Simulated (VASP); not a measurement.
Write the native input for VASP 6.6.1 that does the following.

- Task: single point
- Functional: LDA
- Potentials or basis: VASP PAW LDA potentials, release 64 (O, Si, Ba_sv)
- Cutoff: 520 eV
- k mesh: 8 × 8 × 1
- Occupations: gaussian, width 0.05 eV
- Spin: no spin polarisation
- Dipole correction: no
- Further INCAR settings: ALGO = Normal; EDIFF = 1e-06; NBANDS = 80

The structure of Ba5Si9O7 (an interface model) lies in POSCAR:

```
Ba5Si9O7
1.0
    3.8194131416      0.0000000000      0.0000000000
    0.0000000000      3.8194131416      0.0000000000
    0.0000000000      0.0000000000     25.0532971105
O Si Ba
7 9 5
Direct
    0.5000000000      0.0000000000      0.0141180568
    0.0000000000      0.5000000000      0.4461505171
    0.0000000000      0.0000000000      0.5122123517
    0.5000000000      0.5000000000      0.6225494175
    0.0000000000      0.0000000000      0.7301342870
    0.5000000000      0.5000000000      0.8377191564
    0.0000000000      0.0000000000      0.9480562223
    0.0000000000      0.0000000000      0.0170335136
    0.0000000000      0.5000000000      0.0699411168
    0.5000000000      0.5000000000      0.1223896958
    0.5000000000      1.0000000000      0.1763256936
    0.0000000000      0.0000000000      0.2301342870
    0.0000000000      0.5000000000      0.2839428803
    0.5000000000      0.5000000000      0.3378788781
    0.5000000000      0.0000000000      0.3903274571
    0.0000000000      0.0000000000      0.4432350603
    0.5000000000      0.5000000000      0.5128017371
    0.0000000000      0.0000000000      0.6223819477
    0.5000000000      0.5000000000      0.7301342870
    0.0000000000      0.0000000000      0.8378866262
    0.5000000000      0.5000000000      0.9474668368
```

One way to write it, as run:

INCAR

```
PREC = Accurate ; ENCUT = 520
EDIFF = 1E-6 ; ISMEAR = 0
SIGMA = 0.05 ; LREAL = F
LASPH = T ; NELM = 120
ALGO = Normal ; ISIF = 2
LWAVE = F ; LCHARG = F
NBANDS = 80 ; GGA_COMPAT = F
```

KPOINTS

```
Automatic mesh
0
Gamma
  8 8 1
```

Potentials or basis: VASP PAW LDA potentials, release 64 (O, Si, Ba_sv).

Command:

```console
$ cat potpaw_LDA.64/O/POTCAR potpaw_LDA.64/Si/POTCAR potpaw_LDA.64/Ba_sv/POTCAR > POTCAR
$ mpirun -np 1 vasp_std > vasp.out
```

It gave:

| Property | Result |
| --- | --- |
| Pressure | 3.1 GPa |
| Largest force | 0.230 eV/Å |
| Band gap on the k mesh | zero (bands 64 and 65 overlap by 0.14 eV) |

Caveat: spin-orbit coupling is left out, which moves the levels of the heavy elements.

Wall time 17 min on 1 thread of Intel(R) Xeon(R) 6975P-C (Granite Rapids), with other jobs on the host, peak memory 0.5 GiB.
